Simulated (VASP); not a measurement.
# InP (I-4m2) in VASP: single point with PBE

Aim: the single point of InP with PBE.

Program: VASP 6.6.1. These are calculated values, not measurements. Logs are shortened: lines on timing, memory, paths and dates and some standing lists are left out, and cuts for length are marked.

**1. The cell of the first run**

Symmetry: I-4m2, No. 119, tetragonal system. The conventional cell has a = 4.578 Å, b = 4.578 Å, c = 5.050 Å, α = 90.00°, β = 90.00°, γ = 90.00°. Within 3.4 Å of In (site symmetry -4m2) lie 4 P at 2.61 Å. Within 3.4 Å of P (site symmetry -4m2) lie 4 In at 2.61 Å.

**2. Single point, PBE**

INCAR

```
SYSTEM = InP
ALGO = Normal
EDIFF = 1E-6
ENCUT = 500
GGA = PE
GGA_COMPAT = .FALSE.
ISIF = 2
ISMEAR = -5
LASPH = .TRUE.
LCHARG = .FALSE.
LREAL = .FALSE.
LWAVE = .FALSE.
NBANDS = 16
NELM = 120
PREC = Accurate
SIGMA = 0.05
```

KPOINTS

```
k-points
0
G
  18 18 18
  0 0 0
```

POSCAR

```
InP
1.0
    0.0000000000      3.2373504496      2.5251333507
    3.2373504496      0.0000000000      2.5251333507
    3.2373504496      3.2373504496      0.0000000000
In P
1 1
Direct
    0.0000000000      0.0000000000      0.0000000000
    0.7500000000      0.7500000000      0.7500000000
```

Potentials or basis: VASP PAW PBE potentials, release 64 (In_d, P).

Started as:

```sh
cat potpaw_PBE.64/In_d/POTCAR potpaw_PBE.64/P/POTCAR > POTCAR
mpirun -np 1 vasp_std > vasp.out
```

OUTCAR:

```text
SYSTEM = InP
   EDIFF = 1E-6
   ENCUT = 500
   GGA = PE
   ISIF = 2
   ISMEAR = -5
   LASPH = .TRUE.
   LREAL = .FALSE.
   NELM = 120
   PREC = Accurate

 ion  position               nearest neighbor table
   1  0.000  0.000  0.000-   2 2.61   2 2.61   2 2.61   2 2.61
   2  0.750  0.750  0.750-   1 2.61   1 2.61   1 2.61   1 2.61

  LATTYP: Found a body centered tetragonal cell.
 ALAT       =     4.5783049120
 C/A-ratio  =     1.1030865787

  Lattice vectors:

 A1 = (   0.0000000000,  -3.2373504496,  -2.5251333507)
 A2 = (   0.0000000000,   3.2373504496,  -2.5251333507)
 A3 = (   3.2373504496,   0.0000000000,   2.5251333507)

Analysis of symmetry for initial positions (statically):
=====================================================================
 Subroutine PRICEL returns:
 Original cell was already a primitive cell.

 Routine SETGRP: Setting up the symmetry group for a
 body centered tetragonal supercell.

 Subroutine GETGRP returns: Found  8 space group operations
 (whereof  8 operations were pure point group operations)
 out of a pool of 16 trial point group operations.

The static configuration has the point symmetry D_2d.

Analysis of symmetry for dynamics (positions and initial velocities):
=====================================================================
 Subroutine PRICEL returns:
 Original cell was already a primitive cell.

 Routine SETGRP: Setting up the symmetry group for a
 body centered tetragonal supercell.

 Subroutine GETGRP returns: Found  8 space group operations
 (whereof  8 operations were pure point group operations)
 out of a pool of 16 trial point group operations.

The dynamic configuration has the point symmetry D_2d.

 Subroutine INISYM returns: Found  8 space group operations
 (whereof  8 operations are pure point group operations),
 and found     1 'primitive' translations

----------------------------------------------------------------------------------------

                                     Primitive cell

  volume of cell :      52.9290

  direct lattice vectors                    reciprocal lattice vectors
     0.000000000  3.237350450  2.525133351    -0.154447289  0.154447289  0.198009345
     3.237350450  0.000000000  2.525133351     0.154447289 -0.154447289  0.198009345
     3.237350450  3.237350450  0.000000000     0.154447289  0.154447289 -0.198009345

  length of vectors
     4.105695602  4.105695602  4.578304912     0.294814570  0.294814570  0.294814570

  position of ions in fractional coordinates (direct lattice)
     0.000000000  0.000000000  0.000000000
     0.750000000  0.750000000  0.750000000

  ion indices of the primitive-cell ions
   primitive index   ion index
                 1           1
                 2           2

----------------------------------------------------------------------------------------

 KPOINTS: k-points

Automatic generation of k-mesh.
 Grid dimensions read from file:
 generate k-points for:   18   18   18

 Generating k-lattice:

  Cartesian coordinates                     Fractional coordinates (reciprocal lattice)
    -0.008580405  0.008580405  0.011000519     0.055555556  0.000000000  0.000000000
     0.008580405 -0.008580405  0.011000519     0.000000000  0.055555556  0.000000000
     0.008580405  0.008580405 -0.011000519    -0.000000000 -0.000000000  0.055555556

  Length of vectors
     0.016378587  0.016378587  0.016378587

  Shift w.r.t. Gamma in fractional coordinates (k-lattice)
     0.000000000  0.000000000  0.000000000

 TETIRR: Found   2408 inequivalent tetrahedra from    34992

 Subroutine IBZKPT returns following result:
 ===========================================

 Found    480 irreducible k-points:

 Following reciprocal coordinates:
            Coordinates               Weight
  0.000000  0.000000  0.000000      1.000000
  0.055556 -0.000000  0.000000      8.000000
  0.111111 -0.000000  0.000000      8.000000
  0.166667 -0.000000  0.000000      8.000000
  0.222222 -0.000000  0.000000      8.000000
  0.277778  0.000000  0.000000      8.000000
[... 16 lines left out ...]
 -0.277778  0.055556  0.000000      8.000000
 -0.222222  0.055556  0.000000      8.000000
 [... further k-points ...]
   k-points           NKPTS =    480   k-points in BZ     NKDIM =    480   number of bands    NBANDS=     16
   number of dos      NEDOS =    301   number of ions     NIONS =      2
   total plane-waves  NPLWV =  32400
   dimension x,y,z NGX =    30 NGY =   30 NGZ =   36
   dimension x,y,z NGXF=    60 NGYF=   60 NGZF=   72
   ions per type =               1   1
   NGX,Y,Z   is equivalent  to a cutoff of  12.15, 12.15, 13.07 a.u.
   NGXF,Y,Z  is equivalent  to a cutoff of  24.29, 24.29, 26.14 a.u.
 SYSTEM =  InP
   PREC   = accura    normal or accurate (medium, high low for compatibility)
   ISTART =      0    job   : 0-new  1-cont  2-samecut
   ICHARG =      2    charge: 1-file 2-atom 10-const
   ISPIN  =      1    spin polarized calculation?
   LNONCOLLINEAR =      F non collinear calculations
   LSORBIT =      F    spin-orbit coupling
   LASPH  =      T    aspherical Exc in radial PAW
   ENCUT  =  500.0 eV  36.75 Ry    6.06 a.u.   7.49  7.49  8.35*2*pi/ulx,y,z
   NELM   =    120;   NELMIN=  2; NELMDL= -5     # of ELM steps
   EDIFF  = 0.1E-05   stopping-criterion for ELM
   LREAL  =      F    real-space projection
   EDIFFG = 0.1E-04   stopping-criterion for IOM
   NSW    =      0    number of steps for IOM
   IBRION =     -1    ionic relax: 0-MD 1-quasi-New 2-CG
   NFREE  =      0    steps in history (QN), initial steepest desc. (CG)
   ISIF   =      2    stress and relaxation
   ISYM   =      2    0-nonsym 1-usesym 2-fastsym
   POTIM  = 0.5000    time-step for ionic-motion
   TEBEG  =    0.0;   TEEND  =   0.0 temperature during run
   PSTRESS=    0.0 pullay stress
   NELECT =      18.0000    total number of electrons
   NUPDOWN=      -1.0000    fix difference up-down
   EMIN   =  10.00;   EMAX   =-10.00  energy-range for DOS
   EFERMI =   0.00;   METHOD = LEGACY
   ISMEAR =    -5;   SIGMA  =   0.05  broadening in eV -4-tet -1-fermi 0-gaus
   EFERMI_NEDOS =   21; number of points for ismear=-14 and -15
   IALGO  =     38    algorithm
   IMIX   =      4    mixing-type and parameters
     AMIX     =   0.40;   BMIX     =  1.00
     AMIX_MAG =   1.60;   BMIX_MAG =  1.00
  volume/ion in A,a.u.               =      26.46       178.59
  Fermi-wavevector in a.u.,A,eV,Ry     =   1.142706  2.159401 17.766167  1.305776
  Thomas-Fermi vector in A             =   2.279403
   LORBIT       =      0    0 simple, 1 ext, 2 COOP (PROOUT), +10 PAW based schemes
   GGA     = PE    functional components
   LHFCALC =     F    Hartree Fock is set to
   AEXX    =    0.0000 exact exchange contribution
   IVDW    =     0    specifies the selected vdW correction
   LEPSILON=     F    determine dielectric tensor
   LRPA    =     F    only Hartree local field effects (RPA)
 non-spin polarized calculation
 Fermi weights with tetrahedron method with Bloechl corrections
  energy-cutoff  :      500.00
  volume of cell :       52.93
 maximum number of plane-waves:      1365
 NGX is ok and might be reduce to    30

 number of electron      18.0000002 magnetization

 Free energy of the ion-electron system (eV)
  ---------------------------------------------------
  ext. energy  EPLUGINS =         0.00000000
  ---------------------------------------------------
  free energy    TOTEN  =        -8.20529746 eV

  energy without entropy =       -8.20529746  energy(sigma->0) =       -8.20529746

 E-fermi :   5.1176     XC(G=0):  -9.1278

 val. band max:        5.0528885241   @ k =   0.0556   0.0000   0.0556
 cond. band min:       5.1335216558   @ k =   0.0000   0.0000   0.0000
 fundamental gap:      0.0806331318
 Fermi energy:         5.1176363204

 k-point     1 :       0.0000    0.0000    0.0000
  band No.  band energies     occupation
      1      -9.4886      2.00000
      2      -9.4886      2.00000
      3      -9.4088      2.00000
      4      -9.3964      2.00000
      5      -9.3390      2.00000
      6      -6.4072      2.00000
[... 8 lines left out ...]
     15      12.7976      0.00000
     16      14.3541      0.00000

 k-point     2 :       0.0556   -0.0000    0.0000
  band No.  band energies     occupation
      1      -9.4893      2.00000
      2      -9.4873      2.00000
      3      -9.4106      2.00000
      4      -9.3959      2.00000
      5      -9.3383      2.00000
      6      -6.3748      2.00000
[... 8 lines left out ...]
     15      12.8953      0.00000
     16      14.0108      0.00000

 k-point     3 :       0.1111   -0.0000    0.0000
  band No.  band energies     occupation
      1      -9.4920      2.00000
      2      -9.4839      2.00000
      3      -9.4145      2.00000
      4      -9.3951      2.00000
      5      -9.3362      2.00000
      6      -6.2784      2.00000
[... 8 lines left out ...]
     15      12.9290      0.00000
     16      14.1595      0.00000

 k-point     4 :       0.1667   -0.0000    0.0000
  band No.  band energies     occupation
      1      -9.4980      2.00000
      2      -9.4791      2.00000
      3      -9.4181      2.00000
      4      -9.3945      2.00000
      5      -9.3324      2.00000
      6      -6.1218      2.00000
[... 8 lines left out ...]
     15      12.8059      0.00000
     16      14.7380      0.00000
[... 324 lines left out ...]
 k-point    22 :      -0.3333    0.0556    0.0000
  band No.  band energies     occupation
      1      -9.5371      2.00000
      2      -9.4637      2.00000
      3      -9.4165      2.00000
      4      -9.3888      2.00000
      5      -9.3137      2.00000
      6      -5.3212      2.00000
[... 8 lines left out ...]
     15      13.8141      0.00000
     16      15.0498      0.00000

 k-point    23 :      -0.2778    0.0556    0.0000
  band No.  band energies     occupation
      1      -9.5260      2.00000
      2      -9.4671      2.00000
      3      -9.4160      2.00000
      4      -9.3891      2.00000
      5      -9.3212      2.00000
      6      -5.5938      2.00000
[... 8 lines left out ...]
     15      13.0703      0.00000
     16      15.4542      0.00000

 k-point    24 :      -0.2222    0.0556    0.0000
  band No.  band energies     occupation
      1      -9.5150      2.00000
      2      -9.4718      2.00000
      3      -9.4145      2.00000
      4      -9.3899      2.00000
      5      -9.3279      2.00000
      6      -5.8492      2.00000
[... 8 lines left out ...]
     15      12.5609      0.00000
     16      15.3983      0.00000

 [... further k-points ...]

------------------------ aborting loop because EDIFF is reached ----------------------------------------

  FORCE on cell =-STRESS in cart. coord.  units (eV):
  Direction    XX          YY          ZZ          XY          YZ          ZX
  --------------------------------------------------------------------------------------
  -------------------------------------------------------------------------------------
  Total       -1.1497415     -1.1497415      0.9479624      0.0000000      0.0000000      0.0000000
  in kB      -34.8030303    -34.8030303     28.6951128      0.0000000      0.0000000      0.0000000
  external PRESSURE =     -13.6369826 kB  Pullay stress =       0.0000000 kB

 VOLUME and BASIS-vectors are now :
 -----------------------------------------------------------------------------
  energy-cutoff  :      500.00
  volume of cell :       52.93
      direct lattice vectors                 reciprocal lattice vectors
     0.000000000  3.237350450  2.525133351    -0.154447289  0.154447289  0.198009345
     3.237350450  0.000000000  2.525133351     0.154447289 -0.154447289  0.198009345
     3.237350450  3.237350450  0.000000000     0.154447289  0.154447289 -0.198009345

 POSITION                                       TOTAL-FORCE (eV/Angst)
 -----------------------------------------------------------------------------------
      0.00000      0.00000      0.00000         0.000000      0.000000      0.000000
      4.85603      4.85603      3.78770        -0.000000     -0.000000      0.000000
 -----------------------------------------------------------------------------------
    total drift:                               -0.000002     -0.000002     -0.000003

  FREE ENERGIE OF THE ION-ELECTRON SYSTEM (eV)
  ---------------------------------------------------
  free  energy   TOTEN  =        -8.2052974626 eV

  energy  without entropy=       -8.2052974626  energy(sigma->0) =       -8.20529746
```

It took 2.9 min on 1 thread of Intel Xeon 6975P-C (Granite Rapids), shared host; peak memory 0.48 GiB.

Results:

```
Free energy            : -8.2053 eV
Pressure               : -1.4 GPa
Band gap on the k mesh : 0.08 eV (least direct gap 0.29 eV)
```

Levels at points of the mesh, in eV from the valence-band top:
```
           k point  band 7  band 8  band 9  band 10  band 11  band 12
(0.00, 0.00, 0.00)   -0.69   -0.69   -0.21     0.08     3.79     4.18
(0.50, 0.00, 0.00)   -5.75   -1.86   -0.73     0.44     3.73     5.57
(0.50, 0.50, 0.00)   -4.89   -3.26   -3.26     0.51     0.97     8.70
(0.50, 0.00, 0.50)   -6.27   -1.96   -1.82     1.96     2.70     7.22
```

Caveat: the stress differs along the axes, from -3 to 3 GPa; semilocal functionals underestimate gaps, and a narrow one can read as zero; spin-orbit coupling is left out, which moves the levels of the heavy elements.
